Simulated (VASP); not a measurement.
InP, 2 atoms in the cell. Symmetry: Fmmm, No. 69, orthorhombic system. Conventional cell: a = 5.429 Å, b = 5.467 Å, c = 5.725 Å, α = 90.00°, β = 90.00°, γ = 90.00°. In (site symmetry mmm) has 6 P at 2.71 to 2.86 Å within 3.6 Å. P (site symmetry mmm) has 6 In at 2.71 to 2.86 Å within 3.6 Å.  This cell differs from its parent crystal: strain +e along x and -e along y -0.0267, strain +e along z and -e/2 along x and y -0.0133.

- Program: VASP 6.6.1
- Task: single point
- Functional: PBE
- Potentials or basis: VASP PAW PBE potentials, release 64 (In_d, P)
- Cutoff: 520 eV
- k mesh: 18 × 18 × 18
- Occupations: gaussian, width 0.15 eV
- Spin: no spin polarisation
- Dipole correction: no
- Further INCAR settings: ALGO = Normal; EDIFF = 1e-06; NBANDS = 16

Potentials or basis: VASP PAW PBE potentials, release 64 (In_d, P).

Launch:

```console
$ cat potpaw_PBE.64/In_d/POTCAR potpaw_PBE.64/P/POTCAR > POTCAR
$ mpirun -np 1 vasp_std > vasp.out
```

Hardware: 1 thread of Intel(R) Xeon(R) Platinum 8259CL CPU @ 2.50GHz (Skylake/Cascade Lake), on a shared host.

Problem. Estimate the wall time of this run.

Solution. Wall time 10 min on 1 thread of Intel(R) Xeon(R) Platinum 8259CL CPU @ 2.50GHz (Skylake/Cascade Lake), with other jobs on the host, peak memory 0.64 GiB. Counts: scf iterations 12, k points 865.
